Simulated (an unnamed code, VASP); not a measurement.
## BaMg2Re2: VASP beside the unnamed code

The input POSCAR:

```
BaMg2Re2
1.0
    4.5531280000      0.0000000000      0.0000000000
    0.0000000000      4.5531280000      0.0000000000
    0.0000000000      0.0000000000     11.0276760000
Re Mg Ba
4 4 2
Direct
    0.0000000000      0.5000000000      0.8670000000
    0.5000000000      0.0000000000      0.1330000000
    0.0000000000      0.0000000000      0.5000000000
    0.5000000000      0.5000000000      0.5000000000
    0.0000000000      0.0000000000      0.0000000000
    0.5000000000      0.5000000000      0.0000000000
    0.0000000000      0.5000000000      0.6310000000
    0.5000000000      0.0000000000      0.3690000000
    0.0000000000      0.5000000000      0.2530000000
    0.5000000000      0.0000000000      0.7470000000
```

The input INCAR.step1:

```
SYSTEM = BaMg2Re2
PREC = Accurate
ENCUT = 520
ISMEAR = -1
SIGMA = 0.1
LREAL = .FALSE.
LASPH = .TRUE.
NELM = 150
LMAXMIX = 4
LDAU = .TRUE.
LDAUTYPE = 2
LDAUL = 2 -1 -1
LDAUU = 2 0 0
LDAUJ = 0 0 0
NBANDS = 39
GGA = PE
ALGO = Normal
EDIFF = 1E-4
LWAVE = .TRUE.
LCHARG = .FALSE.
```

Contents of INCAR.step2:

```
SYSTEM = BaMg2Re2
PREC = Accurate
ENCUT = 520
EDIFF = 1E-7
ISMEAR = -1
SIGMA = 0.1
LREAL = .FALSE.
LASPH = .TRUE.
NELM = 150
ALGO = Normal
ISIF = 2
LWAVE = .FALSE.
LCHARG = .FALSE.
LMAXMIX = 4
LDAU = .TRUE.
LDAUTYPE = 2
LDAUL = 2 -1 -1
LDAUU = 2 0 0
LDAUJ = 0 0 0
LDAUPRINT = 1
METAGGA = R2SCAN
LMIXTAU = .TRUE.
NBANDS = 39
ISTART = 1
```

Contents of KPOINTS:

```
regular mesh
0
G
  4 4 2
  0 0 0
```

Input for the unnamed code:

```yaml
crystal:
  lattice:
    - [4.553128, 0.0, 0.0]
    - [0.0, 4.553128, 0.0]
    - [0.0, 0.0, 11.027676]
  atoms:
    - { symbol: Re, position: [0.0, 0.5, 0.867] }
    - { symbol: Re, position: [0.5, 0.0, 0.133] }
    - { symbol: Mg, position: [0.0, 0.0, 0.0] }
    - { symbol: Mg, position: [0.5, 0.5, 0.0] }
    - { symbol: Mg, position: [0.0, 0.5, 0.631] }
    - { symbol: Mg, position: [0.5, 0.0, 0.369] }
    - { symbol: Ba, position: [0.0, 0.5, 0.253] }
    - { symbol: Ba, position: [0.5, 0.0, 0.747] }
    - { symbol: Re, position: [0.0, 0.0, 0.5] }
    - { symbol: Re, position: [0.5, 0.5, 0.5] }
  symmetry: { tolerance: 0.0003 }
kpoints:
  mp_grid: { grid: [4, 4, 2], shift: [0, 0, 0] }
magnetization:
  spin_polarized: false
scf:
  occupations: { method: fermi_dirac }
  lower_state_search: light
hamiltonian:
  pseudopotentials: { kind: paw }
  xc: r2scan
  hubbard: { sites: [{ species: Re, l: d, u_eff: 2.0 }], double_counting: fll }
basis:
  ecutwfc: 500
output:
  forces: true
  stress: true
  eigenvalues: true
  write_density: true
  write_potential: true
  elf: true
  volumetric_format: npy
```

Alike in both runs: task single point; functional r2SCAN; k mesh 4 × 4 × 2; no spin polarisation; Hubbard terms Re d U = 2.0 eV.

|  | VASP | unnamed code |
| --- | --- | --- |
| version | VASP 6.6.1 | unnamed code |
| potentials or method | VASP PAW PBE potentials, release 64 (Re, Mg, Ba_sv) | PAW plane waves |
| plane-wave cutoff (eV) | 520 | 500 |
| occupations | fermi-dirac, width 0.1 eV | fermi-dirac |
| valence electrons in the cell | 56 | 120 |

|  | VASP | unnamed code | unnamed code less VASP |
| --- | --- | --- | --- |
| gap on the k mesh at the Fermi level (eV) | none | none | - |
| pressure (GPa) | 1.3 | 1.0 | -0.29 |
| rms of the force components (eV/Å) | 0.099 | 0.093 | -0.0058 |

VASP's potentials were made for PBE, not for r2SCAN. The programs project onto different local orbitals, so the same U acts differently, and such runs can settle in different states. A gap of «none» marks a metal or a gap that the smearing closes. VASP's potentials hold 56 valence electrons a cell and the unnamed code's 120, so a difference there can come from the potentials and not from the codes. The unnamed code's warnings: filled band counts differ across k points.

Spin-orbit coupling is off throughout.

Time and hardware:

|  | VASP | unnamed code |
| --- | --- | --- |
| wall time | not given | 212 s |
| run on | 1 core | 1 thread |
| processor | Intel Xeon 6975P-C (Granite Rapids) | Intel Xeon 6975P-C (Granite Rapids) |
| launch command | `mpirun -np 1 vasp_std > vasp.out` | `dft run input.yaml --threads 1 --pin off --max-ram 2560MiB --backend cpu --events-out ev --progress --plain --runs-dir out` |

Each time is that of a single run on a shared host, so it is rough. A run may also have computed things that aren't shown. The unnamed code was a development build. These times show the scale of the cost.
